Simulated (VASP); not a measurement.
Input of a VASP 6.6.1 run:

The input INCAR:

```
SYSTEM = Fe
  ALGO = Fast
  EDIFF = 1E-7
  ENCUT = 520
  GGA = PE
  ISIF = 2
  ISMEAR = 0
  LASPH = .TRUE.
  LCHARG = .FALSE.
  LREAL = .FALSE.
  LWAVE = .FALSE.
  NBANDS = 15
  NELM = 60
  PREC = Accurate
  SIGMA = 0.1
```

KPOINTS

```
k-points
0
G
  21 21 12
  0 0 0
```

Contents of POSCAR:

```
Fe
1.0
    2.4091760633      0.0000000000      0.0000000000
   -1.2045880317      2.0864076730      0.0000000000
    0.0000000000      0.0000000000      3.8144342885
Fe
2
Direct
    0.3333333333      0.6666666667      0.2500000000
    0.6666666667      0.3333333333      0.7500000000
```

Potentials or basis: VASP PAW PBE potentials, release 64 (Fe).

Launch:

```bash
$ cat potpaw_PBE.64/Fe/POTCAR > POTCAR
$ mpirun -np 1 vasp_std > vasp.out
```

Task: Estimate the band gap on the k mesh.

Result: Zero (band 8 reaches 8.61 eV, above the bottom of band 9 at 6.56 eV).

Task: Predict the pressure.

Result: 19.8 GPa.

Stress tensor (GPa, compression positive):
```
19.89  0.00  0.00
 0.00 19.89  0.00
 0.00  0.00 19.69
```

Caveat: the run has no spin polarisation. Spin polarisation is off, so any magnetic state and its effect on volume and gap are missing.

The PBE single point behind this (2 atoms in its input) took 54 s of wall time on one MPI rank of Intel Xeon 6975P-C (Granite Rapids). The host was shared with other jobs.
